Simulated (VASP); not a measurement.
Runs of VASP 6.6.1 on P. The structure is that of space group Imma (No. 74), or close to it. The cells are those of the table. 

```csv
cell,gap on the mesh (eV),pressure (GPa),largest force (eV/Å)
"a = 3.453 Å, angles 123.9, 91.3, 114.9°, 2 atoms",none,11.4,0.55
"a = 3.517 Å, angles 122.5, 88.7, 119.0°, 2 atoms",none,(a),0.62
"a = 3.586 Å, angles 121.3, 86.3, 123.0°, 2 atoms",none,0.7,0.69
"a = 3.494 Å, angles 124.6, 92.6, 112.8°, 2 atoms",none,6.7,0.01
```

Alike in all rows: task single point; level r2SCAN; potentials or basis VASP PAW PBE potentials, release 64 (P); no spin polarisation; k mesh 18 × 18 × 18; cutoff (eV) 520; smearing gaussian 0.15 eV.

**Question.** Estimate the missing entries.

**Answer.** (a) 5.2.

Caveats: the PAW data sets were made with another functional, which shifts forces and pressure a little; the stress differs along the axes, from 6 to 15 GPa (at least some runs); the stress differs along the axes, from -0 to 10 GPa (at least some runs); the stress differs along the axes, from -11 to 15 GPa (at least some runs); the stress differs along the axes, from -2 to 12 GPa (at least some runs).

A gap of «none» marks levels without a gap at the run's occupations.

Time and hardware: 4 timed runs behind this (r2SCAN single point; inputs of 2 atoms) took 14 to 19 min of wall time each, on one MPI rank of Intel Xeon 6975P-C (Granite Rapids). Launch command: `mpirun -np 1 vasp_std > vasp.out`. The hosts were shared with other jobs.
